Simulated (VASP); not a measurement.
A run of VASP 6.6.1 is set up as follows.

File INCAR:

```
PREC = Accurate
ENCUT = 600
EDIFF = 1E-8
ISMEAR = 1
SIGMA = 0.1
LREAL = F
LASPH = T
NELM = 120
ALGO = Normal
ISIF = 2
LWAVE = F
LCHARG = F
NBANDS = 18
IBRION = 8
NSW = 1
GGA_COMPAT = F
```

KPOINTS

```
regular mesh
0
Gamma
  5 5 5
```

The input POSCAR:

```
CuPd
1.0
    2.9880000000      0.0000000000      0.0000000000
    0.0000000000      2.9880000000      0.0000000000
    0.0000000000      0.0000000000      2.9880000000
Cu Pd
1 1
Direct
    0.0000000000      0.0000000000      0.0000000000
    0.5000000000      0.5000000000      0.5000000000
```

Potentials or basis: VASP PAW LDA potentials, release 64 (Cu, Pd).

Run with:

```console
$ cat potpaw_LDA.64/Cu/POTCAR potpaw_LDA.64/Pd/POTCAR > POTCAR
$ mpirun -np 1 vasp_std > vasp.out
```

**Question.** Predict the highest phonon frequency at Γ.

**Answer.** 200 cm⁻¹.

Phonon frequencies in cm⁻¹ (negative: imaginary):
| q point | frequencies |
| --- | --- |
| (0.000, 0.000, 0.000) | 0 0 0 200 200 200 |

Caveat: the k points lie up to 0.42 Å⁻¹ apart; the cell stands under pressure or tension, which shifts response properties.

Cost: the LDA phonon run behind this needed 52 s (wall time) on one MPI rank of Intel Xeon 8481C. The host was shared with other jobs.
